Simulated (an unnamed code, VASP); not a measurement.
**Ba2Hf: VASP beside the unnamed code**

INCAR

```
  PREC = Accurate
  ENCUT = 600
  EDIFF = 1E-6
  ISMEAR = 0
  SIGMA = 0.1
  LREAL = F
  LASPH = T
  NELM = 100
  ALGO = Fast
  ISIF = 3
  LWAVE = F
  LCHARG = F
  GGA = PE
  IBRION = 2
  NSW = 100
  EDIFFG = -0.01
```

The input KPOINTS:

```
regular mesh
0
Gamma
  12 12 14
```

POSCAR

```
Ba2Hf
1.0
    6.2388290580      0.0000000000      0.0000000000
   -3.1194145290      5.4029844541      0.0000000000
    0.0000000000      0.0000000000      3.4722113333
Ba Hf
2 1
Direct
    0.3333333333      0.6666666667      0.5000000000
    0.6666666667      0.3333333333      0.5000000000
    0.0000000000      0.0000000000      0.0000000000
```

Input for the unnamed code:

```yaml
crystal:
  lattice:
    - [6.238829058, 0.0, 0.0]
    - [-3.119414529, 5.4029844541, 0.0]
    - [0.0, 0.0, 3.4722113333]
  atoms:
    - { symbol: Ba, position: [0.3333333333, 0.6666666667, 0.5] }
    - { symbol: Ba, position: [0.6666666667, 0.3333333333, 0.5] }
    - { symbol: Hf, position: [0.0, 0.0, 0.0] }
basis:
  ecutwfc: 420
kpoints:
  mp_grid: { grid: [12, 12, 14] }
hamiltonian:
  xc: pbe
scf:
  occupations: { method: gaussian, width: 0.1 }
output:
  forces: true
  stress: true
  eigenvalues: true
relax:
  adjacent_minimum: "off"
  f_tol: 0.01
  max_steps: 80
  cell: { stress_tol: 0.05 }
```

Alike in both runs: task relaxation of cell and atoms; functional PBE; k mesh 12 × 12 × 14; occupations gaussian, width 0.1 eV; no spin polarisation.

|  | VASP | unnamed code |
| --- | --- | --- |
| version | VASP 6.6.1 | unnamed code |
| potentials or method | VASP PAW PBE potentials, release 64 (Ba_sv, Hf_pv) | scalar-relativistic, plane waves, PAW |
| plane-wave cutoff (eV) | 600 | 420 |
| valence electrons in the cell | 30 | 46 |

The unnamed code gave:

| Quantity | Value |
| --- | --- |
| gap on the k mesh at the Fermi level, each at its own relaxed structure (eV) | none |
| relaxed volume (Å³/atom) | 37.99 |
| relaxed length of the cell vector where the two differ most in proportion (Å) | 3.426 |

Task: Estimate VASP's values.

Result: gap on the k mesh at the Fermi level, each at its own relaxed structure (eV): none; relaxed volume (Å³/atom): 38.87; relaxed length of the cell vector where the two differ most in proportion (Å): 3.469.

A gap of «none» marks a metal or a gap that the smearing closes. VASP's potentials hold 30 valence electrons a cell and the unnamed code's 46, so a difference there can come from the potentials and not from the codes.

Spin-orbit coupling is off throughout.

How long it took:

|  | VASP | unnamed code |
| --- | --- | --- |
| wall time | not given | 96 s |
| run on | 1 core | 1 thread |
| processor | Intel Xeon 8259CL | Arm Neoverse V2 |
| launch command | `mpirun -np 1 vasp_std > vasp.out` | `dft run input.yaml --threads 1 --pin off --max-ram 2560MiB --backend cpu --events-out ev --progress --plain --runs-dir out` |

Each run was timed once on a shared host, so it is rough. The unnamed code's time covers its whole relaxation, of 4 steps. The unnamed code was a development build. These times show the scale of the cost.
